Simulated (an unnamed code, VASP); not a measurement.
## One calculation of SnSe, two programs

The input INCAR:

```
SYSTEM = SnSe
PREC = Accurate ; ENCUT = 600
EDIFF = 1E-7 ; ISMEAR = 0
SIGMA = 0.1 ; LREAL = .FALSE.
LASPH = .TRUE. ; NELM = 100
ALGO = Normal ; ISIF = 3
LWAVE = .FALSE. ; LCHARG = .FALSE.
GGA = PE ; IBRION = 2
NSW = 90 ; EDIFFG = -0.04
```

Contents of KPOINTS:

```
Automatic mesh
0
G
  6 6 4
  0 0 0
```

The input POSCAR:

```
SnSe
1.0
    4.4561829900      0.0000000000      0.0000000000
   -2.2280915000      3.8591676800      0.0000000000
    0.0000000000      0.0000000000      7.2694437500
Sn Se
2 2
Direct
    0.6666666700      0.3333333300      0.4999533600
    0.3333333300      0.6666666700      0.9999533600
    0.6666666700      0.3333333300      0.8759066500
    0.3333333300      0.6666666700      0.3759066500
```

Input for the unnamed code:

```yaml
crystal:
  lattice:
    - [4.45618299, 0.0, 0.0]
    - [-2.2280915, 3.85916768, 0.0]
    - [0.0, 0.0, 7.26944375]
  atoms:
    - { symbol: Sn, position: [0.66666667, 0.33333333, 0.49995336] }
    - { symbol: Sn, position: [0.33333333, 0.66666667, 0.99995336] }
    - { symbol: Se, position: [0.66666667, 0.33333333, 0.87590665] }
    - { symbol: Se, position: [0.33333333, 0.66666667, 0.37590665] }
basis:
  ecutwfc: 420
kpoints:
  mp_grid: { grid: [6, 6, 4] }
hamiltonian:
  xc: pbe
scf:
  occupations: { method: gaussian, width: 0.1 }
  lower_state_search: "off"
output:
  forces: true
  stress: true
  eigenvalues: true
relax:
  adjacent_minimum: "off"
  f_tol: 0.04
  max_steps: 70
  cell: { stress_tol: 0.4 }
```

Change from the starting cell: species swapped into the CdSe type (P6_3mc, No. 186).

Alike in both runs: task relaxation of cell and atoms; functional PBE; k mesh 6 × 6 × 4; occupations gaussian, width 0.1 eV; no spin polarisation.

|  | VASP | unnamed code |
| --- | --- | --- |
| version | VASP 6.6.1 | unnamed code |
| potentials or method | VASP PAW PBE potentials, release 64 (Sn_d, Se) | scalar-relativistic, plane waves, PAW |
| plane-wave cutoff (eV) | 600 | 420 |
| valence electrons in the cell | 40 | 60 |

|  | VASP | unnamed code | unnamed code less VASP |
| --- | --- | --- | --- |
| gap on the k mesh at the Fermi level, each at its own relaxed structure (eV) | 0.88 | 0.81 | -0.072 |
| relaxed volume (Å³/atom) | 35.10 | 34.97 | -0.128 |
| relaxed length of the cell vector where the two differ most in proportion (Å) | 6.243 | 6.217 | -0.0265 |

VASP's potentials hold 40 valence electrons a cell and the unnamed code's 60, so a difference there can come from the potentials and not from the codes.

How long it took:

- unnamed code: 63 s of wall time on 1 thread of an Intel Xeon 6975P-C (Granite Rapids), started by `dft run input.yaml --threads 1 --pin off --max-ram 2560MiB --backend cpu --events-out ev --progress --plain --runs-dir out`.

Each time is that of a single run on a host shared with other jobs, which can slow it. The unnamed code's time covers its whole relaxation, of 12 steps. The unnamed code was a development build.
